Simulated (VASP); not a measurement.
Si4C3:

```xyz
14
Lattice="3.2565 0.0000 0.0000 -1.6282 2.8202 0.0000 0.0000 0.0000 18.5213" Properties=species:S:1:pos:R:3 pbc="T T T"
Si    1.6282    0.9401    4.8841
Si    0.0000    1.8801    2.4430
Si    0.0000    0.0000    0.0000
Si    0.0000    1.8801   14.6541
Si    1.6282    0.9401   12.2111
Si    0.0000    0.0000    7.3270
Si    0.0000    1.8801    9.7700
Si    0.0000    1.8801   17.0452
C     0.0000    1.8801    4.4266
C     0.0000    0.0000    1.9836
C     1.6282    0.9401   14.1966
C     0.0000    1.8801   11.7536
C     1.6282    0.9401    6.8696
C     0.0000    0.0000    9.3107
```

| Property | Result |
| --- | --- |
| Program | VASP 6.6.1 |
| Task | relaxation of cell and atoms |
| Functional | PBE |
| Potentials or basis | VASP PAW PBE potentials, release 64 (Si, C) |
| Cutoff | 600 eV |
| k mesh | 6 × 6 × 1 |
| Occupations | gaussian, width 0.2 eV |
| Spin | no spin polarisation |

At the start: pressure -10.3 GPa; volume 12.15 Å³/atom.

Question: How do energy, volume and symmetry change on relaxing?

Answer: Over 12 steps the energy falls by 103.3 meV/atom and the volume is 11.40 Å³/atom (-6.2 %); space group P3m1 (No. 156, to 0.1 Å) before and after.

The path:
```tsv
step	energy change (eV)	largest force (eV/Å)	pressure (GPa)	volume (Å³)
1	0.0000	2.2102	-10.31	170.10
2	-0.8289	1.9425	13.27	151.47
3	-1.1706	1.3977	3.84	157.51
4	-1.3994	0.5614	-0.71	160.88
5	-1.3995	0.5540	-0.63	160.82
6	-1.4284	0.3381	-0.32	160.13
7	-1.4292	0.3824	-0.25	159.99
8	-1.4401	0.1751	0.35	159.33
9	-1.4403	0.1946	0.45	159.22
10	-1.4451	0.1162	-0.14	159.64
11	-1.4451	0.1156	-0.13	159.63
12	-1.4466	0.0367	-0.05	159.54
```

Final structure:
```xyz
14
Lattice="3.1177 0.0000 0.0000 -1.5588 2.7000 0.0000 0.0000 0.0000 18.9532" Properties=species:S:1:pos:R:3 pbc="T T T"
Si    1.5588    0.9000    5.0408
Si    0.0000    1.8000    2.5215
Si    0.0000    0.0000    0.0046
Si    0.0000    1.8000   15.1238
Si    1.5588    0.9000   12.5935
Si    0.0000    0.0000    7.5571
Si    0.0000    1.8000   10.0696
Si    0.0000    1.8000   17.5035
C     0.0000    1.8000    4.4094
C     0.0000    0.0000    1.8960
C     1.5588    0.9000   14.5168
C     0.0000    1.8000   11.9765
C     1.5588    0.9000    6.9324
C     1.5588    2.7000    9.4550
```

Caveat: the k points lie up to 0.39 Å⁻¹ apart in the final cell, too coarse for converged energies and pressures of a metal; the relaxation stopped at a loose force limit of 0.08 eV/Å, so its end isn't a converged minimum.

Cost: the PBE cell relaxation behind this (14 atoms in its input) took 10 min of wall time on one MPI rank of Intel Xeon Platinum 8259CL (Skylake/Cascade Lake). Command: `mpirun -np 1 vasp_std > vasp.out`. The host was shared with other jobs, which can slow a run.
